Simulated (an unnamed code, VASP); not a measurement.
## MoS2: VASP beside the unnamed code

```
Mo S
1.0
     3.18558    0.00000    0.00000
    -1.59279    2.67603    0.00000
     0.00000    0.00000   14.51045
Mo S
2 4
Direct
  0.33333 0.66667 0.25000
  0.66667 0.33333 0.75000
  0.33333 0.66667 0.64232
  0.66667 0.33333 0.14232
  0.33333 0.66667 0.85768
  0.66667 0.33333 0.35768
```

Change from the starting cell: strain -0.0300 x Voigt [0, 1, 0, 0, 0, 0], atoms carried along.

Alike in both runs: task single point; functional PBE; k mesh 12 × 12 × 2; occupations gaussian, width 0.05 eV; no spin polarisation.

```csv
,VASP,unnamed code
version,VASP 6.6.1,unnamed code
potentials or method,"VASP PAW PBE potentials, release 64 (Mo_sv, S)","scalar-relativistic, plane waves, PAW"
plane-wave cutoff (eV),520,420
valence electrons in the cell,52,52
```

The unnamed code gave:

- gap on the k mesh at the Fermi level (eV): 1.63
- least direct gap on the mesh (eV): 1.80
- pressure (GPa): 3.9
- traceless stress, the component that is largest in VASP (GPa): 3.12
- rms of the force components (eV/Å): 0.173

Question: Which values does VASP return?

Answer: gap on the k mesh at the Fermi level (eV): 1.64; least direct gap on the mesh (eV): 1.81; pressure (GPa): 3.8; traceless stress, the component that is largest in VASP (GPa): 3.15; rms of the force components (eV/Å): 0.167.

Atom by atom the forces differ by 0.007 eV/Å (rms over components). With one functional, cell and mesh, what is left measures potentials, basis and numerics.

Cost of the runs:

|  | VASP | unnamed code |
| --- | --- | --- |
| wall time | not given | 48 s |
| run on | 1 core | 1 thread |
| processor | AMD EPYC 7R13 (Zen 3) | Intel Xeon at 2.5 GHz (Skylake/Cascade Lake) |
| launch command | `mpirun -np 1 vasp_std > vasp.out` | `dft run input.yaml --threads 1 --pin off --max-ram 2560MiB --backend cpu --events-out ev --progress --plain --runs-dir out` |

Each run was timed once on a shared host, so it is rough. A time includes anything else that the run computed. The unnamed code was a development build.
